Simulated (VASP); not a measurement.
# SnO2 (I4/m) in VASP: further runs, part 2 of 2

VASP 6.6.1. The steps go on from the part before.

**3. Single point, PBE**

File INCAR:

```
SYSTEM = SnO2
PREC = Accurate ; ENCUT = 520
EDIFF = 1E-6 ; ISMEAR = 0
SIGMA = 0.014 ; LREAL = .False.
LASPH = .True. ; NELM = 100
ALGO = Normal ; ISIF = 2
LWAVE = .False. ; LCHARG = .True.
GGA = PE ; LVHAR = .True.
NBANDS = 64 ; KPAR = 2
```

File KPOINTS:

```
regular mesh
0
Gamma
  9 9 9
  0 0 0
```

File POSCAR:

```
SnO2
1.0
   -5.3733100000      5.3733100000      1.6162330000
    5.3733100000     -5.3733100000      1.6162330000
    5.3733100000      5.3733100000     -1.6162330000
Sn O
4 8
Direct
    0.3510765000      0.8310675000      0.1821440000
    0.8310675000      0.6489235000      0.4799910000
    0.1689325000      0.3510765000      0.5200090000
    0.6489235000      0.1689325000      0.8178560000
    0.2056015000      0.1549285000      0.3605300000
    0.8450715000      0.2056015000      0.0506730000
    0.7943985000      0.8450715000      0.6394700000
    0.1549285000      0.7943985000      0.9493270000
    0.1610445000      0.5429605000      0.7040050000
    0.5429605000      0.8389555000      0.3819160000
    0.4570395000      0.1610445000      0.6180840000
    0.8389555000      0.4570395000      0.2959950000
```

Potentials or basis: VASP PAW PBE potentials, release 64 (Sn_d, O).

Command:

```console
> cat potpaw_PBE.64/Sn_d/POTCAR potpaw_PBE.64/O/POTCAR > POTCAR
> mpirun -np 2 vasp_std > vasp.out
```

OUTCAR:

```text
SYSTEM = SnO2
   PREC = Accurate
   ENCUT = 520
   EDIFF = 1E-6
   ISMEAR = 0
   LREAL = .False.
   LASPH = .True.
   NELM = 100
   ISIF = 2
   GGA = PE

 ion  position               nearest neighbor table
   1  0.351  0.831  0.182-  10 2.06   6 2.11   6 2.11  12 2.11  12 2.11   8 2.14   4 3.22   4 3.22

   2  0.831  0.649  0.480-  12 2.06   5 2.11   5 2.11  11 2.11  11 2.11   7 2.14   3 3.22   3 3.22

   3  0.169  0.351  0.520-   9 2.06   7 2.11   7 2.11  10 2.11  10 2.11   5 2.14   2 3.22   2 3.22

   4  0.649  0.169  0.818-  11 2.06   8 2.11   8 2.11   9 2.11   9 2.11   6 2.14   1 3.22   1 3.22

[... 1842 lines left out ...]
 -----------------------------------------------------------------------------
  energy-cutoff  :      520.00
  volume of cell :      186.66
      direct lattice vectors                 reciprocal lattice vectors
    -5.373310000  5.373310000  1.616233000     0.000000000  0.093052513  0.309361336
     5.373310000 -5.373310000  1.616233000     0.093052513  0.000000000  0.309361336
     5.373310000  5.373310000 -1.616233000     0.093052513  0.093052513  0.000000000

 POSITION                                       TOTAL-FORCE (eV/Angst)
 -----------------------------------------------------------------------------------
      3.55786     -1.60042      1.61623         0.137112      0.015005     -0.000000
      1.60042      3.55786      1.61623        -0.015005      0.137112      0.000000
      3.77289      1.81545     -0.00000         0.015005     -0.137112      0.000000
      1.81545      6.97373      0.00000        -0.137112     -0.015005      0.000000
      1.66496      2.20952      0.00000         0.135883      0.143851      0.000000
     -3.16379      3.70835      1.61623         0.143851     -0.135883      0.000000
      3.70835      3.16379      1.61623        -0.135883     -0.143851     -0.000000
      8.53710      1.66496      0.00000        -0.143851      0.135883     -0.000000
      5.83499      1.73068      0.00000         0.088262     -0.054808     -0.000000
      3.64263      0.46168      1.61623         0.054808      0.088262     -0.000000
      1.73068      4.91163      0.00000        -0.054808     -0.088262      0.000000
     -0.46168      3.64263      1.61623        -0.088262      0.054808      0.000000
 -----------------------------------------------------------------------------------
    total drift:                               -0.000000     -0.000000      0.000000

  FREE ENERGIE OF THE ION-ELECTRON SYSTEM (eV)
  ---------------------------------------------------
  free  energy   TOTEN  =       -73.8117555668 eV

  energy  without entropy=      -73.8117555668  energy(sigma->0) =      -73.81175557
```

OSZICAR:

```text
N       E                     dE             d eps       ncg     rms          rms(c)
DAV:   1     0.157941883042E+04    0.15794E+04   -0.49361E+04 15856   0.237E+03
DAV:   2     0.242414602679E+03   -0.13370E+04   -0.12721E+04 14736   0.758E+02
DAV:   3    -0.597887814727E+02   -0.30220E+03   -0.29655E+03 14824   0.269E+02
DAV:   4    -0.850395534523E+02   -0.25251E+02   -0.24983E+02 16656   0.870E+01
DAV:   5    -0.858005317367E+02   -0.76098E+00   -0.75864E+00 15856   0.157E+01    0.215E+01
DAV:   6    -0.735812384956E+02    0.12219E+02   -0.44514E+01 21432   0.707E+01    0.791E+00
DAV:   7    -0.738778073593E+02   -0.29657E+00   -0.50032E+00 15040   0.928E+00    0.463E+00
DAV:   8    -0.738435450183E+02    0.34262E-01   -0.68939E-01 20064   0.541E+00    0.123E+00
DAV:   9    -0.738093988452E+02    0.34146E-01   -0.19730E-01 20152   0.421E+00    0.229E-01
DAV:  10    -0.738111050264E+02   -0.17062E-02   -0.16077E-02 16504   0.879E-01    0.122E-01
DAV:  11    -0.738117328215E+02   -0.62780E-03   -0.16112E-03 16944   0.222E-01    0.369E-02
DAV:  12    -0.738117514076E+02   -0.18586E-04   -0.10569E-04 18592   0.827E-02    0.165E-02
DAV:  13    -0.738117587532E+02   -0.73456E-05   -0.69583E-05 20352   0.541E-02    0.112E-02
DAV:  14    -0.738117564944E+02    0.22588E-05   -0.71082E-06 15904   0.187E-02    0.513E-03
DAV:  15    -0.738117554342E+02    0.10602E-05   -0.36287E-06 13112   0.153E-02    0.118E-03
DAV:  16    -0.738117555668E+02   -0.13257E-06   -0.56564E-07  9032   0.429E-03
   1 F= -.73811756E+02 E0= -.73811756E+02  d E =-.137565E-28
```

stdout:

```text
POSCAR found type information on POSCAR SnO
 POSCAR found :  2 types and      12 ions
 scaLAPACK will be used
 LDA part: xc-table for (Slater+PW92), standard interpolation
 POSCAR, INCAR and KPOINTS ok, starting setup
 FFT: planning ... GRIDC
 FFT: planning ... GRID_SOFT
 FFT: planning ... GRID
 WAVECAR not read
 entering main loop
```

It took 12 min on 2 MPI ranks of Intel Xeon 6975P-C (Granite Rapids), shared host; peak memory 1.1 GiB.

What came out:

- Free energy: -73.8118 eV
- Pressure: 0.2 GPa
- Largest force: 0.198 eV/Å
- Band gap on the k mesh: 1.76 eV (least direct gap 1.86 eV)

Forces on the atoms (eV/Å):
```
Sn   0.137  0.015  0.000
Sn  -0.015  0.137  0.000
Sn   0.015 -0.137  0.000
Sn  -0.137 -0.015  0.000
O    0.136  0.144  0.000
O    0.144 -0.136  0.000
O   -0.136 -0.144  0.000
O   -0.144  0.136  0.000
O    0.088 -0.055  0.000
O    0.055  0.088  0.000
O   -0.055 -0.088  0.000
O   -0.088  0.055  0.000
```

Stress tensor (GPa, compression positive):
```
0.29 0.00 0.00
0.00 0.29 0.00
0.00 0.00 0.03
```

Caveat: spin-orbit coupling is left out, which moves the levels of the heavy elements. A k mesh can miss the band edges.
